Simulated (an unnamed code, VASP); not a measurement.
# One calculation of Mg, two programs

Contents of INCAR:

```
SYSTEM = Mg
PREC = Accurate ; ENCUT = 520
EDIFF = 1E-6 ; ISMEAR = 0
SIGMA = 0.15 ; LREAL = .False.
LASPH = .True. ; NELM = 60
ALGO = Fast ; ISIF = 2
LWAVE = .False. ; LCHARG = .False.
GGA = CA ; NBANDS = 7
```

Contents of KPOINTS:

```
Automatic mesh
0
Gamma
  20 20 20
  0 0 0
```

POSCAR

```
Mg
1.0
   -1.8359916300      1.8275946099      1.6702240618
    1.8359916300     -1.8443886501      1.6885839782
    1.8359916300      1.8443886501     -1.6885839782
Mg
1
Direct
    0.0000000000      0.0000000000      0.0000000000
```

Input for the unnamed code:

```yaml
crystal:
  lattice:
    - [-1.83599163, 1.8275946099, 1.6702240618]
    - [1.83599163, -1.8443886501, 1.6885839782]
    - [1.83599163, 1.8443886501, -1.6885839782]
  atoms:
    - { symbol: Mg, position: [0.0, 0.0, 0.0] }
basis:
  ecutwfc: 420
kpoints:
  mp_grid: { grid: [20, 20, 20] }
hamiltonian:
  xc: lda
scf:
  occupations: { method: gaussian, width: 0.15 }
output:
  forces: true
  stress: true
  eigenvalues: true
```

Change from the starting cell: strain -0.0100 x Voigt [0, 0, 0, 1, 0, 0], atoms carried along.

Alike in both runs: task single point; functional LDA; k mesh 20 × 20 × 20; occupations gaussian, width 0.15 eV; no spin polarisation.

|  | VASP | unnamed code |
| --- | --- | --- |
| version | VASP 6.6.1 | unnamed code |
| potentials or method | VASP PAW LDA potentials, release 64 (Mg) | scalar-relativistic, plane waves, PAW |
| plane-wave cutoff (eV) | 520 | 420 |
| valence electrons in the cell | 2 | 10 |

|  | VASP | unnamed code | unnamed code less VASP |
| --- | --- | --- | --- |
| gap on the k mesh at the Fermi level (eV) | none | none | - |
| pressure (GPa) | -1.9 | -1.6 | +0.32 |
| traceless stress, the component that is largest in VASP (GPa) | 0.34 | 0.34 | -0.001 |

LDA's correlation is that of Perdew and Zunger in VASP and of Perdew and Wang (1992) in the unnamed code. A gap of «none» marks a metal or a gap that the smearing closes. VASP's potentials hold 2 valence electrons a cell and the unnamed code's 10, so a difference there can come from the potentials and not from the codes.
